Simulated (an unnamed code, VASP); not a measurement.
**Two plane-wave programs on TaBiO**

```
Ta Bi O
1.0
     0.00000    2.82194    7.41047
     1.63075    0.00000    7.41047
     1.63075    2.82194    0.00000
Ta Bi O
1 1 1
Direct
  0.36539 0.36539 0.63461
  0.69468 0.69468 0.30532
  0.93993 0.93993 0.06007
```

Change from the starting cell: species swapped into the TaNbW type (Fmm2, No. 42).

Alike in both runs: functional PBE; k mesh 5 × 5 × 5; occupations gaussian, width 0.15 eV; no spin polarisation.

The unnamed code relaxed the structure, and its values are those at the end. VASP's run is a single point on that final structure, the one shown.

|  | VASP | unnamed code |
| --- | --- | --- |
| version | VASP 6.6.1 | unnamed code |
| potentials or method | VASP PAW PBE potentials, release 64 (Ta_sv_GW, Bi_d, O), cutoff 700 eV | scalar-relativistic, plane waves, PAW |
| valence electrons in the cell | 34 | 34 |

|  | VASP | unnamed code | unnamed code less VASP |
| --- | --- | --- | --- |
| gap on the k mesh at the Fermi level (eV) | none | none | - |
| pressure (GPa) | 0.0 | 0.0 | +0.03 |
| rms of the force components (eV/Å) | 0.016 | 0.003 | -0.0132 |

A gap of «none» marks a metal or a gap that the smearing closes.

The k mesh is coarse, so the values compare programs but aren't converged. Spin-orbit coupling is off throughout.

Run times:

- unnamed code: 78 s of wall time on 1 thread of an Arm Neoverse V2, started by `dft run input.yaml --threads 1 --pin off --max-ram 2560MiB --backend cpu --events-out ev --progress --plain --runs-dir out`.

Each run was timed once on a shared host, so it is rough. The unnamed code's time covers its whole relaxation, of 17 steps. The unnamed code was a development build. These times show the scale of the cost.
